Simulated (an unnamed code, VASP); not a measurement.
# GaP in VASP and in the unnamed code

```
Ga P
1.0
     0.00000    2.75279    2.75279
     2.75279    0.00000    2.75279
     2.75279    2.75279    0.00000
Ga P
1 1
Direct
  0.00000 0.00000 0.00000
  0.75000 0.75000 0.75000
```

Alike in both runs: functional PBE; k mesh 8 × 8 × 8; occupations gaussian, width 0.02 eV; no spin polarisation.

The unnamed code relaxed the structure, and its values are those at the end. VASP's run is a single point on that final structure, the one shown.

|  | VASP | unnamed code |
| --- | --- | --- |
| version | VASP 6.6.1 | unnamed code |
| potentials or method | VASP PAW PBE potentials, release 64 (Ga_d, P) | scalar-relativistic, plane waves, PAW |
| plane-wave cutoff (eV) | 500 | 420 |
| valence electrons in the cell | 18 | 18 |

|  | VASP | unnamed code | unnamed code less VASP |
| --- | --- | --- | --- |
| gap on the k mesh at the Fermi level (eV) | 1.58 | 1.58 | +0.004 |
| least direct gap on the mesh (eV) | 1.58 | 1.58 | +0.004 |
| pressure (GPa) | -0.1 | 0.0 | +0.10 |

Run times:

|  | VASP | unnamed code |
| --- | --- | --- |
| wall time | not given | 16 s |
| run on | 1 core | 1 thread |
| processor | Intel Xeon 8259CL | Arm Neoverse N1 |
| launch command | `mpirun -np 1 vasp_std > vasp.out` | `dft run input.yaml --threads 1 --pin off --max-ram 2048MiB --backend cpu --events-out ev --progress --plain --runs-dir out` |

Each time is that of a single run on a host shared with other jobs, which can slow it. The unnamed code's time covers its whole relaxation, of 4 steps. The unnamed code was a development build.
